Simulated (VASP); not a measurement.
Input of a VASP 6.6.1 run:

The input INCAR:

```
PREC = Accurate
ENCUT = 420
EDIFF = 1E-6
ISMEAR = 0
SIGMA = 0.01
LREAL = Auto
LASPH = T
NELM = 200
ALGO = Normal
ISIF = 2
LWAVE = F
LCHARG = F
ISPIN = 2
MAGMOM = 0.01 0.01 0.01 0.01 0.01 0.07 0.01 0.01 0.01 0.01 0.07 0.07 0.01 0.01 0.07 0.01 0 0 0 0 0 0 0 0 0 0 0 0 0 0 0
LORBIT = 11
NUPDOWN = 1.0
GGA = PE
NBANDS = 86
NELECT = 121.0
GGA_COMPAT = F
```

File KPOINTS:

```
Automatic mesh
0
Gamma
  1 1 1
  0.25 0.25 0.25
```

The input POSCAR:

```
B16P15
1.0
   -4.5480984000      4.5480984000     -4.5480984000
    4.5480984000      4.5480984000      4.5480984000
    4.5480984000     -4.5480984000     -4.5480984000
B P
16 15
Direct
   -0.0020757122     -0.0016157424     -0.0029645061
    0.0009269515      0.2485521429      0.7500116440
    0.0009285984      0.4999486791      0.4985944960
   -0.0020139541      0.7470208145      0.2484883752
    0.2479860277      0.0014010005      0.7499248186
    0.2078212740      0.2083072082      0.4583770065
    0.2479949216      0.4999217929      0.2515014059
    0.2523972072      0.7513273162      0.0014256204
    0.4994131497      0.0014119111      0.4985455934
    0.4994350417      0.2485479981      0.2514978340
    0.4994440856      0.4998903103      0.0415272427
    0.4994169987      0.7914654925      0.7500300123
    0.7465867233     -0.0015090225      0.2485423090
    0.7508041952      0.2527747577      0.0013842534
    0.7910197439      0.4999271976      0.7499839752
    0.7508049794      0.7513436265      0.5028421259
   -0.0005911681     -0.0000625858      0.7499506637
   -0.0021519899      0.2514483017      0.5015172972
   -0.0005760433      0.4999120017      0.2499848944
    0.0011231657      0.7530153105      0.0030634110
    0.2508774045     -0.0017005980      0.5013826710
    0.2508434072      0.2513534792      0.2483354205
    0.2463599803      0.4999279859     -0.0013936721
    0.2463652348      0.7485273781      0.7500321525
    0.4994863533     -0.0000546036      0.2499948939
    0.4994054162      0.2468275412     -0.0014849430
    0.4993758989      0.7484815593      0.4968931064
    0.7525369070      0.0015201806      0.0030578874
    0.7479313792      0.2468134903      0.7499832767
    0.7479530202      0.4999434048      0.4968861193
    0.7525572695      0.7530155086      0.2515809455
```

Potentials or basis: VASP PAW PBE potentials, release 64 (B, P).

Launch:

```console
$ cat potpaw_PBE.64/B/POTCAR potpaw_PBE.64/P/POTCAR > POTCAR
$ mpirun -np 1 vasp_std > vasp.out
```

Task: Estimate the largest force.

Result: 0.010 eV/Å.

Forces in eV/Å, atoms in the order of the input:
```
B    0.003  0.003 -0.002
B    0.003 -0.002  0.000
B    0.003  0.000  0.000
B    0.001  0.000  0.004
B    0.002  0.002 -0.003
B    0.002  0.000  0.006
B   -0.003  0.001 -0.001
B    0.003 -0.001  0.004
B    0.001  0.000 -0.002
B   -0.003 -0.002  0.003
B    0.009  0.000 -0.001
B   -0.002  0.008  0.006
B   -0.005  0.002 -0.003
B    0.000  0.001  0.000
B   -0.004  0.002 -0.003
B    0.000 -0.001  0.002
P   -0.002 -0.001 -0.002
P   -0.010  0.001  0.002
P    0.000 -0.003  0.000
P   -0.006 -0.004 -0.001
P    0.000 -0.004 -0.001
P   -0.001 -0.004  0.000
P   -0.005  0.004 -0.004
P   -0.005  0.002  0.001
P    0.003 -0.001  0.002
P    0.002 -0.002 -0.001
P    0.005  0.001 -0.006
P    0.004 -0.002  0.005
P    0.001  0.010  0.000
P    0.001  0.000 -0.009
P    0.002 -0.010  0.002
```

Caveat: the k points lie up to 0.98 Å⁻¹ apart, too coarse for converged energies, forces and pressures; the cell carries a net charge on a neutralising background, which shifts energy and pressure; the total moment is fixed, so each spin has its own Fermi level and the state may be an excited one.

Time and hardware: the PBE single point behind this (31 atoms in its input) took 2.2 min (wall time) on one MPI rank of Intel Xeon 8481C. The host was shared with other jobs.
